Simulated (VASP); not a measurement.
**InSb: single point with PBEsol**

InSb:

```
In Sb
1.0
    -0.03525    3.25734    3.25734
     3.25734   -0.03525    3.25734
     3.25734    3.25734   -0.03525
In Sb
1 1
Cartesian
  -0.0059 -0.0059 -0.0059
  1.6257 1.6257 1.6257
```

```yaml
Program: VASP 6.6.1
Task: single point
Functional: PBEsol
Potentials_or_basis: VASP PAW PBE potentials, release 64 (In_d, Sb)
Cutoff: 500 eV
k_mesh: 9 × 9 × 9
Occupations: gaussian, width 0.01 eV
Spin: no spin polarisation
```

- Pressure: -0.6 GPa
- Largest force: 0.004 eV/Å
- Band gap on the k mesh: 0.11 eV

Forces in eV/Å, atoms in the order of the input:
```
In  -0.002 -0.002 -0.002
Sb   0.002  0.002  0.002
```

Stress tensor (GPa, compression positive):
```
-0.56  0.28  0.28
 0.28 -0.56  0.28
 0.28  0.28 -0.56
```

Levels at points of the mesh, in eV from the valence-band top:
| k point | band 6 | band 7 | band 8 | band 9 | band 10 | band 11 | band 12 | band 13 |
| --- | --- | --- | --- | --- | --- | --- | --- | --- |
| (0.00, 0.00, 0.00) | -10.51 | -0.42 | 0.00 | 0.00 | 0.11 | 2.93 | 2.93 | 3.06 |

Run time: 110 s on 1 thread of Intel(R) Xeon(R) Processor (Emerald Rapids) (shared host), peak memory 0.26 GiB.

Caveat: semilocal functionals underestimate gaps, and a narrow one can read as zero; the PAW data sets were made with another functional, which shifts forces and pressure a little; spin-orbit coupling is left out, which moves the levels of the heavy elements. A k mesh can miss the band edges.
